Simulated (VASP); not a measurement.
# Ta in VASP: further runs

Ta is run at these levels: PBEsol+D3(BJ), PBEsol, BLYP+D3(BJ); tasks: single point.

All numbers are computed with VASP 6.6.1; they aren't measurements. Logs are shortened: lines on timing, memory, paths and dates and some standing lists are left out, and cuts for length are marked.

### Step 1. The cell of the first run

The cell holds a wire or tube with vacuum around it, 4 atoms: a = 22.709 Å, b = 22.709 Å, c = 2.377 Å, α = 90.00°, β = 90.00°, γ = 90.00°.

### Step 2. Single point, PBEsol+D3(BJ)

INCAR

```
PREC = Accurate
ENCUT = 520
EDIFF = 1E-7
ISMEAR = -1
SIGMA = 0.1
LREAL = False
LASPH = True
NELM = 80
ALGO = Normal
ISIF = 2
LWAVE = False
LCHARG = False
GGA = PS
IVDW = 12
NBANDS = 30
```

KPOINTS

```
Automatic mesh
0
Gamma
  1 1 10
```

POSCAR

```
Ta
1.0
   22.7091100000      0.0000000000      0.0000000000
    0.0000000000     22.7091100000      0.0000000000
    0.0000000000      0.0000000000      2.3772800000
Ta
4
Direct
    0.3186300000      0.8186300000      0.0000000000
    0.6813700000      0.1813700000      0.0000000000
    0.1813700000      0.3186300000      0.0000000000
    0.8186300000      0.6813700000      0.0000000000
```

Potentials or basis: VASP PAW PBE potentials, release 64 (Ta_pv).

Command:

```sh
> cat potpaw_PBE.64/Ta_pv/POTCAR > POTCAR
> mpirun -np 1 vasp_std > vasp.out
```

OUTCAR:

```text
PREC = Accurate
   ENCUT = 520
   EDIFF = 1E-7
   ISMEAR = -1
   LREAL = False
   LASPH = True
   NELM = 80
   ISIF = 2
   GGA = PS
   IVDW = 12
 IVDW          = 12

 ion  position               nearest neighbor table
   1  0.319  0.819  0.000-
   2  0.681  0.181  0.000-
   3  0.181  0.319  0.000-
   4  0.819  0.681  0.000-

  LATTYP: Found a simple tetragonal cell.
 ALAT       =    22.7091100000
 C/A-ratio  =     0.1046839792

  Lattice vectors:

 A1 = (  22.7091100000,   0.0000000000,   0.0000000000)
 A2 = (   0.0000000000,  22.7091100000,   0.0000000000)
 A3 = (   0.0000000000,   0.0000000000,   2.3772800000)

Analysis of symmetry for initial positions (statically):
=====================================================================
 Subroutine PRICEL returns:
 Original cell was already a primitive cell.

 Routine SETGRP: Setting up the symmetry group for a
 simple tetragonal supercell.

 Subroutine GETGRP returns: Found 16 space group operations
 (whereof  8 operations were pure point group operations)
 out of a pool of 16 trial point group operations.

The static configuration has the point symmetry C_4h.
 The point group associated with its full space group is D_4h.

Analysis of symmetry for dynamics (positions and initial velocities):
=====================================================================
 Subroutine PRICEL returns:
 Original cell was already a primitive cell.

 Routine SETGRP: Setting up the symmetry group for a
 simple tetragonal supercell.

 Subroutine GETGRP returns: Found 16 space group operations
 (whereof  8 operations were pure point group operations)
 out of a pool of 16 trial point group operations.

The dynamic configuration has the point symmetry C_4h.
 The point group associated with its full space group is D_4h.

 Subroutine INISYM returns: Found 16 space group operations
 (whereof  8 operations are pure point group operations),
 and found     1 'primitive' translations

----------------------------------------------------------------------------------------

                                     Primitive cell

  volume of cell :    1225.9720

  direct lattice vectors                    reciprocal lattice vectors
    22.709110000  0.000000000  0.000000000     0.044035191  0.000000000  0.000000000
     0.000000000 22.709110000  0.000000000     0.000000000  0.044035191  0.000000000
     0.000000000  0.000000000  2.377280000     0.000000000  0.000000000  0.420648809

  length of vectors
    22.709110000 22.709110000  2.377280000     0.044035191  0.044035191  0.420648809

  position of ions in fractional coordinates (direct lattice)
     0.318630000  0.818630000  0.000000000
     0.681370000  0.181370000  0.000000000
     0.181370000  0.318630000  0.000000000
     0.818630000  0.681370000  0.000000000

  ion indices of the primitive-cell ions
   primitive index   ion index
                 1           1
                 2           2
                 3           3
                 4           4

----------------------------------------------------------------------------------------

 KPOINTS: Automatic mesh

Automatic generation of k-mesh.
 Grid dimensions read from file:
 generate k-points for:    1    1   10

 Generating k-lattice:

  Cartesian coordinates                     Fractional coordinates (reciprocal lattice)
     0.044035191  0.000000000  0.000000000     1.000000000  0.000000000  0.000000000
     0.000000000  0.044035191  0.000000000     0.000000000  1.000000000  0.000000000
     0.000000000  0.000000000  0.042064881     0.000000000  0.000000000  0.100000000

  Length of vectors
     0.044035191  0.044035191  0.042064881

  Shift w.r.t. Gamma in fractional coordinates (k-lattice)
     0.000000000  0.000000000  0.000000000

 Subroutine IBZKPT returns following result:
 ===========================================

 Found      6 irreducible k-points:

 Following reciprocal coordinates:
            Coordinates               Weight
  0.000000  0.000000  0.000000      1.000000
  0.000000  0.000000  0.100000      2.000000
  0.000000  0.000000  0.200000      2.000000
  0.000000  0.000000  0.300000      2.000000
  0.000000  0.000000  0.400000      2.000000
  0.000000  0.000000  0.500000      1.000000
   k-points           NKPTS =      6   k-points in BZ     NKDIM =      6   number of bands    NBANDS=     30
   number of dos      NEDOS =    301   number of ions     NIONS =      4
   total plane-waves  NPLWV = 583200
   dimension x,y,z NGX =   180 NGY =  180 NGZ =   18
   dimension x,y,z NGXF=   360 NGYF=  360 NGZF=   36
   ions per type =               4
   NGX,Y,Z   is equivalent  to a cutoff of  13.18, 13.18, 12.59 a.u.
   NGXF,Y,Z  is equivalent  to a cutoff of  26.35, 26.35, 25.18 a.u.
 SYSTEM =  unknown system
   PREC   = accura    normal or accurate (medium, high low for compatibility)
   ISTART =      0    job   : 0-new  1-cont  2-samecut
   ICHARG =      2    charge: 1-file 2-atom 10-const
   ISPIN  =      1    spin polarized calculation?
   LNONCOLLINEAR =      F non collinear calculations
   LSORBIT =      F    spin-orbit coupling
   LASPH  =      T    aspherical Exc in radial PAW
   ENCUT  =  520.0 eV  38.22 Ry    6.18 a.u.  42.22 42.22  4.42*2*pi/ulx,y,z
   NELM   =     80;   NELMIN=  2; NELMDL= -5     # of ELM steps
   EDIFF  = 0.1E-06   stopping-criterion for ELM
   LREAL  =      F    real-space projection
   EDIFFG = 0.1E-05   stopping-criterion for IOM
   NSW    =      0    number of steps for IOM
   IBRION =     -1    ionic relax: 0-MD 1-quasi-New 2-CG
   NFREE  =      0    steps in history (QN), initial steepest desc. (CG)
   ISIF   =      2    stress and relaxation
   ISYM   =      2    0-nonsym 1-usesym 2-fastsym
   POTIM  = 0.5000    time-step for ionic-motion
   TEBEG  =    0.0;   TEEND  =   0.0 temperature during run
   PSTRESS=    0.0 pullay stress
   NELECT =      44.0000    total number of electrons
   NUPDOWN=      -1.0000    fix difference up-down
   EMIN   =  10.00;   EMAX   =-10.00  energy-range for DOS
   EFERMI =   0.00;   METHOD = LEGACY
   ISMEAR =    -1;   SIGMA  =   0.10  broadening in eV -4-tet -1-fermi 0-gaus
   EFERMI_NEDOS =   21; number of points for ismear=-14 and -15
   IALGO  =     38    algorithm
   IMIX   =      4    mixing-type and parameters
     AMIX     =   0.40;   BMIX     =  1.00
     AMIX_MAG =   1.60;   BMIX_MAG =  1.00
  volume/ion in A,a.u.               =     306.49      2068.32
  Fermi-wavevector in a.u.,A,eV,Ry     =   0.540006  1.020464  3.967552  0.291607
  Thomas-Fermi vector in A             =   1.566943
   LORBIT       =      0    0 simple, 1 ext, 2 COOP (PROOUT), +10 PAW based schemes
   GGA     = PS    functional components
   LHFCALC =     F    Hartree Fock is set to
   AEXX    =    0.0000 exact exchange contribution
   IVDW    =    12    specifies the selected vdW correction
   LEPSILON=     F    determine dielectric tensor
   LRPA    =     F    only Hartree local field effects (RPA)
 non-spin polarized calculation
  energy-cutoff  :      520.00
  volume of cell :     1225.97
 maximum number of plane-waves:     33221
 NGX is ok and might be reduce to   180

 number of electron      43.9999998 magnetization

 Free energy of the ion-electron system (eV)
  ---------------------------------------------------
  ext. energy  EPLUGINS =         0.00000000
  ---------------------------------------------------
  free energy    TOTEN  =       -28.08303645 eV

  energy without entropy =      -27.70512900  energy(sigma->0) =      -27.89408272

 E-fermi :  -3.6136     XC(G=0):  -1.8848

 val. band max:       -3.7016644994   @ k =   0.0000   0.0000   0.1000
 cond. band min:      -3.4716782149   @ k =   0.0000   0.0000   0.2000
 fundamental gap:      0.2299862846
 Fermi energy:        -3.6136437178

 k-point     1 :       0.0000    0.0000    0.0000
  band No.  band energies     occupation
      1     -38.4400      2.00000
      2     -38.4400      2.00000
      3     -38.4400      2.00000
      4     -38.4400      2.00000
      5     -38.4399      2.00000
      6     -38.4399      2.00000
[... 22 lines left out ...]
     29      -2.1362      0.00000
     30      -2.1321      0.00000

 k-point     2 :       0.0000    0.0000    0.1000
  band No.  band energies     occupation
      1     -38.3975      2.00000
      2     -38.3975      2.00000
      3     -38.3975      2.00000
      4     -38.3975      2.00000
      5     -38.3974      2.00000
      6     -38.3974      2.00000
[... 22 lines left out ...]
     29      -2.2369      0.00000
     30      -2.2354      0.00000

 k-point     3 :       0.0000    0.0000    0.2000
  band No.  band energies     occupation
      1     -38.2848      2.00000
      2     -38.2848      2.00000
      3     -38.2848      2.00000
      4     -38.2848      2.00000
      5     -38.2847      2.00000
      6     -38.2847      2.00000
[... 22 lines left out ...]
     29      -3.0711      0.00877
     30      -3.0710      0.00876

 k-point     4 :       0.0000    0.0000    0.3000
  band No.  band energies     occupation
      1     -38.6912      2.00000
      2     -38.6912      2.00000
      3     -38.6912      2.00000
      4     -38.6912      2.00000
      5     -38.1421      2.00000
      6     -38.1421      2.00000
[... 22 lines left out ...]
     29      -2.4414      0.00002
     30      -2.4414      0.00002

 k-point     5 :       0.0000    0.0000    0.4000
  band No.  band energies     occupation
      1     -39.4771      2.00000
      2     -39.4771      2.00000
      3     -39.4771      2.00000
      4     -39.4771      2.00000
      5     -38.0237      2.00000
      6     -38.0237      2.00000
[... 22 lines left out ...]
     29      -1.7179      0.00000
     30      -1.7179      0.00000

 k-point     6 :       0.0000    0.0000    0.5000
  band No.  band energies     occupation
      1     -39.7628      2.00000
      2     -39.7628      2.00000
      3     -39.7628      2.00000
      4     -39.7628      2.00000
      5     -37.9778      2.00000
      6     -37.9778      2.00000
[... 22 lines left out ...]
     29      -1.3991      0.00000
     30      -1.3991      0.00000

------------------------ aborting loop because EDIFF is reached ----------------------------------------

 Edisp (eV)   -0.24863

 E8    (eV) :    -0.1872

  FORCE on cell =-STRESS in cart. coord.  units (eV):
  Direction    XX          YY          ZZ          XY          YZ          ZX
  --------------------------------------------------------------------------------------
  -------------------------------------------------------------------------------------
  Total      -0.08447    -0.08447     0.85340     0.00000     0.00000     0.00000
  in kB      -0.11040    -0.11040     1.11528     0.00000     0.00000     0.00000
  external pressure =        0.30 kB  Pullay stress =        0.00 kB

 VOLUME and BASIS-vectors are now :
 -----------------------------------------------------------------------------
  energy-cutoff  :      520.00
  volume of cell :     1225.97
      direct lattice vectors                 reciprocal lattice vectors
    22.709110000  0.000000000  0.000000000     0.044035191  0.000000000  0.000000000
     0.000000000 22.709110000  0.000000000     0.000000000  0.044035191  0.000000000
     0.000000000  0.000000000  2.377280000     0.000000000  0.000000000  0.420648809

 POSITION                                       TOTAL-FORCE (eV/Angst)
 -----------------------------------------------------------------------------------
      7.23580     18.59036      0.00000        -0.000136     -0.000136      0.000000
     15.47331      4.11875      0.00000         0.000136      0.000136      0.000000
      4.11875      7.23580      0.00000         0.000136     -0.000136     -0.000000
     18.59036     15.47331      0.00000        -0.000136      0.000136      0.000000
 -----------------------------------------------------------------------------------
    total drift:                               -0.000000     -0.000000      0.000000

  FREE ENERGIE OF THE ION-ELECTRON SYSTEM (eV)
  ---------------------------------------------------
  free  energy   TOTEN  =       -28.3316618894 eV

  energy  without entropy=      -27.9537544452  energy(sigma->0) =      -28.14270817
```

Run time: 16 min. Hardware: 1 thread of Intel Xeon Platinum 8488C (Sapphire Rapids), shared host; peak memory 1.1 GiB.

Results:

| Property | Result |
| --- | --- |
| Free energy | -28.3317 eV |
| Band gap on the k mesh | zero (bands 22 and 23 overlap by 2.47 eV) |
| Dispersion energy per atom | -0.062 eV |

Caveat: the PAW data sets were made with another functional, which shifts forces and pressure a little; spin-orbit coupling is left out, which moves the levels of the heavy elements.

### Step 3. Single point, PBEsol

INCAR

```
PREC = Accurate
ENCUT = 520
EDIFF = 1E-7
ISMEAR = -1
SIGMA = 0.1
LREAL = F
LASPH = T
NELM = 100
ALGO = Normal
ISIF = 2
LWAVE = F
LCHARG = F
GGA = PS
NBANDS = 30
```

KPOINTS is that of step 2.

POSCAR

```
Ta
1.0
   22.7090928586      0.0000000000      0.0000000000
    0.0000000000     22.7090928586      0.0000000000
    0.0000000000      0.0000000000      2.3813862700
Ta
4
Direct
    0.3186298572      0.8186298572      0.0000000000
    0.6813701428      0.1813701428      0.0000000000
    0.1813701428      0.3186298572      0.0000000000
    0.8186298572      0.6813701428      0.0000000000
```

Potentials or basis: VASP PAW PBE potentials, release 64 (Ta_pv).

Command:

```sh
> cat potpaw_PBE.64/Ta_pv/POTCAR > POTCAR
> mpirun -np 1 vasp_std > vasp.out
```

Wall time 11 min (1 thread of Intel Xeon Platinum 8488C (Sapphire Rapids), shared host); peak memory 1.1 GiB.

It converged, with:

```yaml
Free_energy: -28.0846 eV
Band_gap_on_the_k_mesh: zero (bands 22 and 23 overlap by 2.45 eV)
```

Levels at points of the mesh, in eV from the Fermi level:
| k point | band 20 | band 21 | band 22 | band 23 | band 24 | band 25 |
| --- | --- | --- | --- | --- | --- | --- |
| (0.00, 0.00, 0.00) | -1.80 | -0.27 | -0.27 | -0.27 | -0.27 | -0.27 |
| (0.00, 0.00, 0.50) | -2.46 | 2.18 | 2.18 | 2.18 | 2.18 | 2.20 |

Caveat: the PAW data sets were made with another functional, which shifts forces and pressure a little; spin-orbit coupling is left out, which moves the levels of the heavy elements.

### Step 4. Single point, BLYP+D3(BJ)

This run uses another cell than the first one.

INCAR

```
AGGAC = 1.0
AGGAX = 1.0
ALDAC = 0.0
ALDAX = 1.0
ALGO = Normal
EDIFF = 1E-6
ENCUT = 520
GGA = B5
ISIF = 2
ISMEAR = -1
IVDW = 12
LASPH = True
LCHARG = False
LREAL = False
LWAVE = False
NBANDS = 30
NELM = 100
PREC = Accurate
SIGMA = 0.1
VDW_A1 = 0.4298
VDW_A2 = 4.2359
VDW_S6 = 1.0
VDW_S8 = 2.6996
```

KPOINTS

```
k-points
0
Gamma
  1 1 10
```

POSCAR

```
Ta
1.0
   22.6869145536      0.0000000000      0.0000000000
    0.0000000000     22.6869145536      0.0000000000
    0.0000000000      0.0000000000      2.4368448207
Ta
4
Direct
    0.3187784213      0.8187784213      0.0000000000
    0.6812215787      0.1812215787      0.0000000000
    0.1812215787      0.3187784213      0.0000000000
    0.8187784213      0.6812215787      0.0000000000
```

Command:

```sh
> cat potpaw_PBE.64/Ta_pv/POTCAR > POTCAR
> mpirun -np 1 vasp_std > vasp.out
```

It took 18 min on 1 thread of Intel Xeon Platinum 8488C (Sapphire Rapids), shared host; peak memory 1.1 GiB.

Results (log left out):

```
Free energy                : -25.3000 eV
Band gap on the k mesh     : zero (bands 22 and 23 overlap by 2.24 eV)
Dispersion energy per atom : -0.186 eV
```

Levels at points of the mesh, in eV from the Fermi level:
| k point | band 20 | band 21 | band 22 | band 23 | band 24 | band 25 |
| --- | --- | --- | --- | --- | --- | --- |
| (0.00, 0.00, 0.00) | -1.65 | -0.24 | -0.24 | -0.24 | -0.24 | -0.24 |
| (0.00, 0.00, 0.50) | -2.21 | 1.92 | 1.92 | 1.92 | 1.92 | 1.98 |

Caveat: the PAW data sets were made with another functional, which shifts forces and pressure a little; spin-orbit coupling is left out, which moves the levels of the heavy elements.

### Step 5. The runs side by side

| level | cell | gap on the mesh (eV) |
| --- | --- | --- |
| PBEsol+D3(BJ) | a = 22.709, b = 22.709, c = 2.377 Å, 4 atoms, atomic positions A | none |
| PBEsol | a = 22.709, b = 22.709, c = 2.381 Å, 4 atoms, atomic positions A | none |
| BLYP+D3(BJ) | a = 22.687, b = 22.687, c = 2.437 Å, 4 atoms, atomic positions B | none |

Alike in all rows: task single point; potentials or basis VASP PAW PBE potentials, release 64 (Ta_pv); no spin polarisation; k mesh 1 × 1 × 10; cutoff (eV) 520; smearing fermi-dirac 0.1 eV.

Caveats: the PAW data sets were made with another functional, which shifts forces and pressure a little; spin-orbit coupling is left out, which moves the levels of the heavy elements.

Total energies depend on the potentials used, so only differences within one code and one set of settings carry meaning.

The gap in the log of VASP goes by the Fermi energy; the results here count the filled bands.